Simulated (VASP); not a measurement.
# Be3Te2S (Cmmm) in VASP: a series of runs

Runs on Be3Te2S. Level: PBE. Tasks: single point, relaxation of cell and atoms.

Program: VASP 6.6.1. These are calculated values, not measurements. Logs are shortened: lines on timing, memory, paths and dates and some standing lists are left out, and cuts for length are marked.

### 1 The cell of the first run

The structure is orthorhombic, space group Cmmm (No. 65). The conventional cell has a = 5.492 Å, b = 7.250 Å, c = 5.541 Å, α = 90.00°, β = 90.00°, γ = 90.00°. Be (site symmetry 2/m) has 4 Be at 2.27 to 2.75 Å and 2 S at 2.27 Å and 2 Te at 2.77 Å within 3.0 Å. Within 3.0 Å of Be (site symmetry mmm) lie 4 Be at 2.27 Å and 2 S at 2.75 Å. Within 3.7 Å of Te (site symmetry 2/m) lie 4 Te at 2.75 to 3.63 Å and 6 Be at 2.77 to 3.58 Å and 4 S at 3.58 Å. S (site symmetry mmm) has 6 Be at 2.27 to 2.75 Å within 3.0 Å.

The cell was generated, and may not be a known phase.

### 2 Single point, PBE

Input file INCAR:

```
  ALGO = Normal
  EDIFF = 1E-6
  ENCUT = 600
  GGA = PE
  GGA_COMPAT = False
  ISIF = 2
  ISMEAR = 0
  LASPH = True
  LCHARG = True
  LELF = True
  LREAL = False
  LVHAR = True
  LWAVE = False
  NBANDS = 21
  NELM = 120
  PREC = Accurate
  SIGMA = 0.15
```

Input file KPOINTS:

```
k-points
0
Gamma
  3 3 3
```

Input file POSCAR:

```
Be3Te2S
1.0
    2.7459392703     -3.6251790213      0.0000000000
    2.7459392703      3.6251790213      0.0000000000
    0.0000000000      0.0000000000      5.5405278415
Be Te S
3 2 1
Direct
    0.0000000000      0.5000000000      0.0000000000
    0.5000000000      0.0000000000      0.0000000000
    0.5000000000      0.5000000000      0.0000000000
    0.0000000000      0.5000000000      0.5000000000
    0.5000000000      0.0000000000      0.5000000000
    0.0000000000      0.0000000000      0.0000000000
```

Potentials or basis: VASP PAW PBE potentials, release 64 (Be, Te, S).

Launch:

```sh
$ cat potpaw_PBE.64/Be/POTCAR potpaw_PBE.64/Te/POTCAR potpaw_PBE.64/S/POTCAR > POTCAR
$ mpirun -np 1 vasp_std > vasp.out
```

OUTCAR:

```text
EDIFF = 1E-6
   ENCUT = 600
   GGA = PE
   ISIF = 2
   ISMEAR = 0
   LASPH = True
   LREAL = False
   NELM = 120
   PREC = Accurate

 ion  position               nearest neighbor table
   1  0.000  0.500  0.000-   3 2.27   6 2.27   6 2.27   3 2.27   4 2.77   4 2.77
   2  0.500  0.000  0.000-   3 2.27   6 2.27   3 2.27   6 2.27   5 2.77   5 2.77
   3  0.500  0.500  0.000-   1 2.27   2 2.27   2 2.27   1 2.27
   4  0.000  0.500  0.500-   5 2.75   5 2.75   1 2.77   1 2.77   5 3.63   5 3.63
   5  0.500  0.000  0.500-   4 2.75   4 2.75   2 2.77   2 2.77   4 3.63   4 3.63
   6  0.000  0.000  0.000-   1 2.27   2 2.27   1 2.27   2 2.27

  LATTYP: Found a base centered orthorhombic cell.
 ALAT       =     5.4918785406
 B/A-ratio  =     1.3201963570
 C/A-ratio  =     1.0088584080

  Lattice vectors:

 A1 = (   2.7459392703,  -3.6251790213,   0.0000000000)
 A2 = (   2.7459392703,   3.6251790213,   0.0000000000)
 A3 = (   0.0000000000,   0.0000000000,   5.5405278415)

Analysis of symmetry for initial positions (statically):
=====================================================================
 Subroutine PRICEL returns:
 Original cell was already a primitive cell.

 Routine SETGRP: Setting up the symmetry group for a
 base centered orthorhombic supercell.

 Subroutine GETGRP returns: Found  8 space group operations
 (whereof  8 operations were pure point group operations)
 out of a pool of  8 trial point group operations.

The static configuration has the point symmetry D_2h.

Analysis of symmetry for dynamics (positions and initial velocities):
=====================================================================
 Subroutine PRICEL returns:
 Original cell was already a primitive cell.

 Routine SETGRP: Setting up the symmetry group for a
 base centered orthorhombic supercell.

 Subroutine GETGRP returns: Found  8 space group operations
 (whereof  8 operations were pure point group operations)
 out of a pool of  8 trial point group operations.

The dynamic configuration has the point symmetry D_2h.

 Subroutine INISYM returns: Found  8 space group operations
 (whereof  8 operations are pure point group operations),
 and found     1 'primitive' translations

----------------------------------------------------------------------------------------

                                     Primitive cell

  volume of cell :     110.3066

  direct lattice vectors                    reciprocal lattice vectors
     2.745939270 -3.625179021  0.000000000     0.182087057 -0.137924223  0.000000000
     2.745939270  3.625179021  0.000000000     0.182087057  0.137924223  0.000000000
     0.000000000  0.000000000  5.540527842     0.000000000  0.000000000  0.180488219

  length of vectors
     4.547758284  4.547758284  5.540527842     0.228426766  0.228426766  0.180488219

  position of ions in fractional coordinates (direct lattice)
     1.000000000  0.500000000  0.000000000
     0.500000000  1.000000000  0.000000000
     0.500000000  0.500000000  0.000000000
     1.000000000  0.500000000  0.500000000
     0.500000000  1.000000000  0.500000000
     0.000000000  0.000000000  0.000000000

  ion indices of the primitive-cell ions
   primitive index   ion index
                 1           1
                 2           2
                 3           3
                 4           4
                 5           5
                 6           6

----------------------------------------------------------------------------------------

 KPOINTS: k-points

Automatic generation of k-mesh.
 Grid dimensions read from file:
 generate k-points for:    3    3    3

 Generating k-lattice:

  Cartesian coordinates                     Fractional coordinates (reciprocal lattice)
     0.060695686 -0.045974741  0.000000000     0.333333333 -0.000000000  0.000000000
     0.060695686  0.045974741  0.000000000    -0.000000000  0.333333333  0.000000000
     0.000000000  0.000000000  0.060162740     0.000000000  0.000000000  0.333333333

  Length of vectors
     0.076142255  0.076142255  0.060162740

  Shift w.r.t. Gamma in fractional coordinates (k-lattice)
     0.000000000  0.000000000  0.000000000

 Subroutine IBZKPT returns following result:
 ===========================================

 Found      8 irreducible k-points:

 Following reciprocal coordinates:
            Coordinates               Weight
  0.000000  0.000000  0.000000      1.000000
  0.333333  0.000000  0.000000      4.000000
  0.333333  0.333333  0.000000      2.000000
 -0.333333  0.333333  0.000000      2.000000
  0.000000  0.000000  0.333333      2.000000
  0.333333  0.000000  0.333333      8.000000
  0.333333  0.333333  0.333333      4.000000
 -0.333333  0.333333  0.333333      4.000000
   k-points           NKPTS =      8   k-points in BZ     NKDIM =      8   number of bands    NBANDS=     21
   number of dos      NEDOS =    301   number of ions     NIONS =      6
   total plane-waves  NPLWV =  62208
   dimension x,y,z NGX =    36 NGY =   36 NGZ =   48
   dimension x,y,z NGXF=    72 NGYF=   72 NGZF=   96
   ions per type =               3   2   1
   NGX,Y,Z   is equivalent  to a cutoff of  13.16, 13.16, 14.40 a.u.
   NGXF,Y,Z  is equivalent  to a cutoff of  26.32, 26.32, 28.81 a.u.
 SYSTEM =  unknown system
   PREC   = accura    normal or accurate (medium, high low for compatibility)
   ISTART =      0    job   : 0-new  1-cont  2-samecut
   ICHARG =      2    charge: 1-file 2-atom 10-const
   ISPIN  =      1    spin polarized calculation?
   LNONCOLLINEAR =      F non collinear calculations
   LSORBIT =      F    spin-orbit coupling
   LASPH  =      T    aspherical Exc in radial PAW
   ENCUT  =  600.0 eV  44.10 Ry    6.64 a.u.   9.08  9.08 11.07*2*pi/ulx,y,z
   NELM   =    120;   NELMIN=  2; NELMDL= -5     # of ELM steps
   EDIFF  = 0.1E-05   stopping-criterion for ELM
   LREAL  =      F    real-space projection
   EDIFFG = 0.1E-04   stopping-criterion for IOM
   NSW    =      0    number of steps for IOM
   IBRION =     -1    ionic relax: 0-MD 1-quasi-New 2-CG
   NFREE  =      0    steps in history (QN), initial steepest desc. (CG)
   ISIF   =      2    stress and relaxation
   ISYM   =      2    0-nonsym 1-usesym 2-fastsym
   POTIM  = 0.5000    time-step for ionic-motion
   TEBEG  =    0.0;   TEEND  =   0.0 temperature during run
   PSTRESS=    0.0 pullay stress
   NELECT =      24.0000    total number of electrons
   NUPDOWN=      -1.0000    fix difference up-down
   EMIN   =  10.00;   EMAX   =-10.00  energy-range for DOS
   EFERMI =   0.00;   METHOD = LEGACY
   ISMEAR =     0;   SIGMA  =   0.15  broadening in eV -4-tet -1-fermi 0-gaus
   EFERMI_NEDOS =   21; number of points for ismear=-14 and -15
   IALGO  =     38    algorithm
   IMIX   =      4    mixing-type and parameters
     AMIX     =   0.40;   BMIX     =  1.00
     AMIX_MAG =   1.60;   BMIX_MAG =  1.00
  volume/ion in A,a.u.               =      18.38       124.06
  Fermi-wavevector in a.u.,A,eV,Ry     =   0.984641  1.860702 13.191101  0.969519
  Thomas-Fermi vector in A             =   2.115889
   LORBIT       =      0    0 simple, 1 ext, 2 COOP (PROOUT), +10 PAW based schemes
   GGA     = PE    functional components
   LHFCALC =     F    Hartree Fock is set to
   AEXX    =    0.0000 exact exchange contribution
   IVDW    =     0    specifies the selected vdW correction
   LEPSILON=     F    determine dielectric tensor
   LRPA    =     F    only Hartree local field effects (RPA)
 non-spin polarized calculation
 Gauss-broadening in eV      SIGMA  =   0.15
  energy-cutoff  :      600.00
  volume of cell :      110.31
 maximum number of plane-waves:      3689
   NGX = 19   NGY = 19   NGZ = 23

 number of electron      24.0000001 magnetization

 Free energy of the ion-electron system (eV)
  ---------------------------------------------------
  ext. energy  EPLUGINS =         0.00000000
  ---------------------------------------------------
  free energy    TOTEN  =       -19.60052568 eV

  energy without entropy =      -19.58208510  energy(sigma->0) =      -19.59130539

 E-fermi :   6.3550     XC(G=0):  -9.7673

 val. band max:        6.3525474296   @ k =   0.0000   0.0000   0.0000
 cond. band min:       6.4037317280   @ k =   0.3333   0.3333   0.3333
 fundamental gap:      0.0511842984
 Fermi energy:         6.3550037329

 k-point     1 :       0.0000    0.0000    0.0000
  band No.  band energies     occupation
      1      -7.9102      2.00000
      2      -6.1973      2.00000
      3      -2.5199      2.00000
      4      -0.0267      2.00000
      5       0.2745      2.00000
      6       1.1174      2.00000
[... 13 lines left out ...]
     20      11.6523      0.00000
     21      12.5578      0.00000

 k-point     2 :       0.3333    0.0000    0.0000
  band No.  band energies     occupation
      1      -7.4096      2.00000
      2      -6.0358      2.00000
      3      -4.5727      2.00000
      4       0.3388      2.00000
      5       1.0246      2.00000
      6       1.2545      2.00000
[... 13 lines left out ...]
     20      12.8826      0.00000
     21      12.8828      0.00000

 k-point     3 :       0.3333    0.3333    0.0000
  band No.  band energies     occupation
      1      -6.9930      2.00000
      2      -6.0627      2.00000
      3      -4.9696      2.00000
      4       0.3311      2.00000
      5       0.6510      2.00000
      6       2.0033      2.00000
[... 13 lines left out ...]
     20      12.8178      0.00000
     21      13.3127      0.00000

 k-point     4 :      -0.3333    0.3333    0.0000
  band No.  band energies     occupation
      1      -7.2904      2.00000
      2      -6.3639      2.00000
      3      -3.2430      2.00000
      4      -0.3535      2.00000
      5       0.6093      2.00000
      6       1.2312      2.00000
[... 13 lines left out ...]
     20      12.6081      0.00000
     21      13.3177      0.00000

 k-point     5 :       0.0000    0.0000    0.3333
  band No.  band energies     occupation
      1      -7.5847      2.00000
      2      -6.7330      2.00000
      3      -2.5014      2.00000
      4       0.2407      2.00000
      5       0.8305      2.00000
      6       1.2480      2.00000
[... 13 lines left out ...]
     20      12.1093      0.00000
     21      12.3092      0.00000

 k-point     6 :       0.3333    0.0000    0.3333
  band No.  band energies     occupation
      1      -7.1439      2.00000
      2      -6.3796      2.00000
      3      -4.5752      2.00000
      4      -0.4670      2.00000
      5       1.3496      2.00000
      6       1.9497      2.00000
[... 13 lines left out ...]
     20      11.9325      0.00000
     21      12.7764      0.00000

 k-point     7 :       0.3333    0.3333    0.3333
  band No.  band energies     occupation
      1      -6.9065      2.00000
      2      -6.0099      2.00000
      3      -5.0736      2.00000
      4      -0.3103      2.00000
      5      -0.1115      2.00000
      6       1.3976      2.00000
[... 13 lines left out ...]
     20      11.7938      0.00000
     21      12.7125      0.00000

 k-point     8 :      -0.3333    0.3333    0.3333
  band No.  band energies     occupation
      1      -7.0714      2.00000
      2      -6.5902      2.00000
      3      -3.1640      2.00000
      4      -0.6056      2.00000
      5      -0.0889      2.00000
      6       0.8008      2.00000
[... 13 lines left out ...]
     20      12.4135      0.00000
     21      12.7213      0.00000

------------------------ aborting loop because EDIFF is reached ----------------------------------------

  FORCE on cell =-STRESS in cart. coord.  units (eV):
  Direction    XX          YY          ZZ          XY          YZ          ZX
  --------------------------------------------------------------------------------------
  -------------------------------------------------------------------------------------
  Total       -0.4367513      0.0711691      0.0317216     -0.0000000      0.0000000      0.0000000
  in kB       -6.3437098      1.0337136      0.4607481     -0.0000000      0.0000000      0.0000000
  external PRESSURE =      -1.6164160 kB  Pullay stress =       0.0000000 kB

 VOLUME and BASIS-vectors are now :
 -----------------------------------------------------------------------------
  energy-cutoff  :      600.00
  volume of cell :      110.31
      direct lattice vectors                 reciprocal lattice vectors
     2.745939270 -3.625179021  0.000000000     0.182087057 -0.137924223  0.000000000
     2.745939270  3.625179021  0.000000000     0.182087057  0.137924223  0.000000000
     0.000000000  0.000000000  5.540527842     0.000000000  0.000000000  0.180488219

 POSITION                                       TOTAL-FORCE (eV/Angst)
 -----------------------------------------------------------------------------------
      1.37297      1.81259      0.00000         0.000000     -0.000000      0.000000
      1.37297     -1.81259      0.00000         0.000000     -0.000000      0.000000
      2.74594      0.00000      0.00000        -0.000000      0.000000      0.000000
      1.37297      1.81259      2.77026         0.000000      0.000000      0.000000
      1.37297     -1.81259      2.77026         0.000000      0.000000      0.000000
      0.00000      0.00000      0.00000        -0.000000      0.000000      0.000000
 -----------------------------------------------------------------------------------
    total drift:                               -0.000000     -0.000000      0.000000

  FREE ENERGIE OF THE ION-ELECTRON SYSTEM (eV)
  ---------------------------------------------------
  free  energy   TOTEN  =       -19.6005256775 eV

  energy  without entropy=      -19.5820851017  energy(sigma->0) =      -19.59130539
```

Run time: 26 s. Hardware: 1 thread of Intel Xeon (Emerald Rapids), shared host; peak memory 0.25 GiB.

What came out:

```
Free energy            : -19.6005 eV
Pressure               : -0.2 GPa
Band gap on the k mesh : zero (bands 12 and 13 overlap by 0.86 eV)
```

Stress tensor (GPa, compression positive):
```
-0.63  0.00  0.00
 0.00  0.10  0.00
 0.00  0.00  0.05
```

Caveat: the k points lie up to 0.48 Å⁻¹ apart, too coarse for converged energies and pressures of a metal; spin-orbit coupling is left out, which moves the levels of the heavy elements.

### 3 Relaxation of cell and atoms, PBE

This run uses another cell than the first one, of 18.81 Å³/atom.

Input file INCAR:

```
PREC = Accurate
ENCUT = 600
EDIFF = 1E-7
ISMEAR = 0
SIGMA = 0.15
LREAL = F
LASPH = T
NELM = 120
ALGO = Normal
ISIF = 3
LWAVE = F
LCHARG = F
GGA = PE
IBRION = 2
NSW = 36
EDIFFG = -0.08
GGA_COMPAT = F
NELMIN = 4
```

Input file KPOINTS:

```
Automatic mesh
0
Gamma
  3 3 3
```

POSCAR: that of step 2 with these lines changed.

```diff
@@ -2,5 +2,5 @@
 1.0
-    2.7459392703     -3.6251790213      0.0000000000
-    2.7459392703      3.6251790213      0.0000000000
-    0.0000000000      0.0000000000      5.5405278415
+    2.8966166100     -3.8554156000      0.0000000000
+    2.8966166100      3.8554156000      0.0000000000
+    0.0000000000      0.0000000000      5.0522491700
 Be Te S
```

Potentials or basis: VASP PAW PBE potentials, release 64 (Be, Te, S).

Launch:

```sh
$ cat potpaw_PBE.64/Be/POTCAR potpaw_PBE.64/Te/POTCAR potpaw_PBE.64/S/POTCAR > POTCAR
$ mpirun -np 1 vasp_std > vasp.out
```

Run time: 1.8 min. Hardware: 1 thread of Intel Xeon 8481C, shared host; peak memory 0.26 GiB.

It converged, with:

```yaml
Free_energy: -19.6003 eV
Relaxed_volume: 18.30 Å³/atom
Relaxed_cell: a = 4.536 Å, b = 4.536 Å, c = 5.548 Å, α = 90.00°, β = 90.00°, γ = 105.89°
Space_group_after_relaxing_to_0.1_Å: Cmmm (No. 65)
Energy_gained_by_relaxing: 98.7 meV/atom
Ionic_steps: 5
Pressure_after_relaxing: 0.3 GPa
Band_gap_on_the_k_mesh: zero (bands 12 and 13 overlap by 0.88 eV)
```

Stress tensor (GPa, compression positive):
```
 0.63  0.00  0.00
 0.00  0.33  0.00
 0.00  0.00 -0.05
```

Step by step:
```
step  energy change (eV)  largest force (eV/Å)  pressure (GPa)  volume (Å³)
   1              0.0000                0.0000           -2.14       112.84
   2             -0.4488                0.0000            0.28       108.56
   3             -0.5070                0.0000            2.44       106.47
   4             -0.5921                0.0000            0.37       109.69
   5             -0.5922                0.0000            0.30       109.82
```

Final structure:
```
CELL_PARAMETERS angstrom
2.73347 -3.62049 0.00000
2.73347 3.62049 0.00000
0.00000 0.00000 5.54819
ATOMIC_POSITIONS crystal
Be 0.00000 0.50000 0.00000
Be 0.50000 0.00000 0.00000
Be 0.50000 0.50000 0.00000
Te 0.00000 0.50000 0.50000
Te 0.50000 0.00000 0.50000
S 0.00000 0.00000 0.00000
```

Levels at points of the mesh, in eV from the Fermi level:
```tsv
k point	band 8	band 9	band 10	band 11	band 12	band 13	band 14	band 15	band 16
(0.00, 0.00, 0.00)	-3.26	-1.73	-1.40	-1.40	-0.69	-0.02	1.15	2.58	3.86
```

Caveat: the k points lie up to 0.48 Å⁻¹ apart in the final cell, too coarse for converged energies and pressures of a metal; spin-orbit coupling is left out, which moves the levels of the heavy elements.

The gap in the log of VASP goes by the Fermi energy; the results here count the filled bands.